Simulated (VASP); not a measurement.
Input of a VASP 6.6.1 run:

File INCAR:

```
SYSTEM = LaI
PREC = Accurate
ENCUT = 520
EDIFF = 1E-6
ISMEAR = 1
SIGMA = 0.05
LREAL = .False.
LASPH = .True.
NELM = 80
ALGO = Normal
ISIF = 2
LWAVE = .False.
LCHARG = .True.
LELF = .True.
LVHAR = .True.
NBANDS = 26
```

KPOINTS

```
regular mesh
0
Gamma
  6 6 3
  0 0 0
```

Contents of POSCAR:

```
LaI
1.0
    3.9292000000      0.0000000000      0.0000000000
   -1.9646000000      3.4027870000      0.0000000000
    0.0000000000      0.0000000000      9.7120000000
La I
2 2
Direct
    0.0000000000      0.0000000000      0.0000000000
    0.0073469189      0.0146938377      0.5000000000
    0.3333333333      0.6666666667      0.2500000000
    0.6666666667      0.3333333333      0.7500000000
```

Potentials or basis: VASP PAW LDA potentials, release 64 (La, I).

The run is started by

```console
$ cat potpaw_LDA.64/La/POTCAR potpaw_LDA.64/I/POTCAR > POTCAR
$ mpirun -np 1 vasp_std > vasp.out
```

(1) What does it give for the pressure?

(2) What does it give for the band gap on the k mesh?

(3) Predict the largest force.

Answers

(1) -3.2 GPa.

(2) zero (band 18 reaches 8.85 eV, above the bottom of band 19 at 8.60 eV).

(3) 0.139 eV/Å.

Caveat: spin-orbit coupling is left out, which moves the levels of the heavy elements.

Run time: the LDA single point behind this (4 atoms in its input) took 2.6 min of wall time on one MPI rank of Intel Xeon Platinum 8375C (Ice Lake). The host was shared with other jobs.
